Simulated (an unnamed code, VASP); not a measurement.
One calculation of CsI, two programs

INCAR

```
SYSTEM = CsI
PREC = Accurate
ENCUT = 520
EDIFF = 1E-7
ISMEAR = 0
SIGMA = 0.05
LREAL = .FALSE.
LASPH = .TRUE.
NELM = 100
ALGO = Normal
ISIF = 2
LWAVE = .FALSE.
LCHARG = .TRUE.
GGA = PE
LELF = .TRUE.
LVHAR = .TRUE.
NBANDS = 15
```

Contents of KPOINTS:

```
Automatic mesh
0
G
  6 6 6
  0 0 0
```

The input POSCAR:

```
CsI
1.0
    4.2013640000      0.0000000000      0.0000000000
    0.0000000000      4.2013640000      0.0000000000
    0.0000000000      0.0000000000      4.7493680000
Cs I
1 1
Direct
    0.0000000000      0.0000000000      0.0000000000
    0.5000000000      0.5000000000      0.5000000000
```

Input for the unnamed code:

```yaml
crystal:
  lattice:
    - [4.201364, 0.0, 0.0]
    - [0.0, 4.201364, 0.0]
    - [0.0, 0.0, 4.749368]
  atoms:
    - { symbol: Cs, position: [0.0, 0.0, 0.0] }
    - { symbol: I, position: [0.5, 0.5, 0.5] }
basis:
  ecutwfc: 420
kpoints:
  mp_grid: { grid: [6, 6, 6] }
hamiltonian:
  xc: pbe
scf:
  occupations: { method: gaussian, width: 0.05 }
output:
  forces: true
  stress: true
  eigenvalues: true
  write_density: true
  write_potential: true
  elf: true
  volumetric_format: npy
```

Change from the starting cell: strain -0.080 along x and y, +0.040 along z, atoms carried along.

Alike in both runs: task single point; functional PBE; k mesh 6 × 6 × 6; occupations gaussian, width 0.05 eV; no spin polarisation.

|  | VASP | unnamed code |
| --- | --- | --- |
| version | VASP 6.6.1 | unnamed code |
| potentials or method | VASP PAW PBE potentials, release 64 (Cs_sv, I), cutoff 520 eV | scalar-relativistic, plane waves, PAW |
| valence electrons in the cell | 16 | 26 |

VASP gave:

| Quantity | Value |
| --- | --- |
| gap on the k mesh at the Fermi level (eV) | 3.34 |
| least direct gap on the mesh (eV) | 3.43 |
| pressure (GPa) | 3.1 |
| traceless stress, the component that is largest in VASP (GPa) | -1.59 |

**Question.** What did the unnamed code give for the same quantities?

**Answer.** gap on the k mesh at the Fermi level (eV): 3.36; least direct gap on the mesh (eV): 3.45; pressure (GPa): 3.0; traceless stress, the component that is largest in VASP (GPa): -1.59.

The functional is the same, so the differences come from potentials, cutoffs and numerics. VASP's potentials hold 16 valence electrons a cell and the unnamed code's 26, so a difference there can come from the potentials and not from the codes.

Spin-orbit coupling is off throughout.

How long it took:

|  | unnamed code | VASP |
| --- | --- | --- |
| wall time | 4.4 s | not given |
| run on | 1 thread | 1 core |
| processor | Arm Neoverse V1 | Intel Xeon 8259CL |
| launch command | `dft run input.yaml --threads 1 --pin off --max-ram 2560MiB --backend cpu --events-out ev --progress --plain --runs-dir out` | `mpirun -np 1 vasp_std > vasp.out` |

Each run was timed once on a shared host, so it is rough. A run may also have computed things that aren't shown. The unnamed code was a development build.
